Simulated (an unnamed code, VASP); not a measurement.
One calculation of Sn, two programs

```
Sn
1.0
     1.78001   -2.35688    0.00000
     1.78001    2.35688    0.00000
     0.00000    0.00000    6.86660
Sn
2
Direct
  0.25000 0.75000 0.79294
  0.75000 0.25000 0.20706
```

Alike in both runs: task single point; functional PBE; k mesh 6 × 6 × 4; occupations gaussian, width 0.1 eV; no spin polarisation.

|  | VASP | unnamed code |
| --- | --- | --- |
| version | VASP 6.6.1 | unnamed code |
| potentials or method | VASP PAW PBE potentials, release 64 (Sn_d) | scalar-relativistic, plane waves, PAW |
| plane-wave cutoff (eV) | 520 | 420 |
| valence electrons in the cell | 28 | 28 |

The unnamed code gave:

- gap on the k mesh at the Fermi level (eV): none
- pressure (GPa): 6.9
- traceless stress, the component that is largest in VASP (GPa): -8.15
- rms of the force components (eV/Å): 0.126

**Question.** Estimate VASP's values.

**Answer.** gap on the k mesh at the Fermi level (eV): none; pressure (GPa): 6.8; traceless stress, the component that is largest in VASP (GPa): -8.15; rms of the force components (eV/Å): 0.127.

Atom by atom the forces differ by 0.000 eV/Å (rms over components). A gap of «none» marks a metal or a gap that the smearing closes.

The k mesh is coarse, so the values compare programs but aren't converged.

How long it took:

- unnamed code: 5.3 s of wall time on 1 thread of an Intel Xeon at 2.5 GHz (Skylake/Cascade Lake), started by `dft run input.yaml --threads 1 --pin off --max-ram 2560MiB --backend cpu --events-out ev --progress --plain --runs-dir out`.

Each time is that of a single run on a shared host, so it is rough. A time includes anything else that the run computed. The unnamed code was a development build.
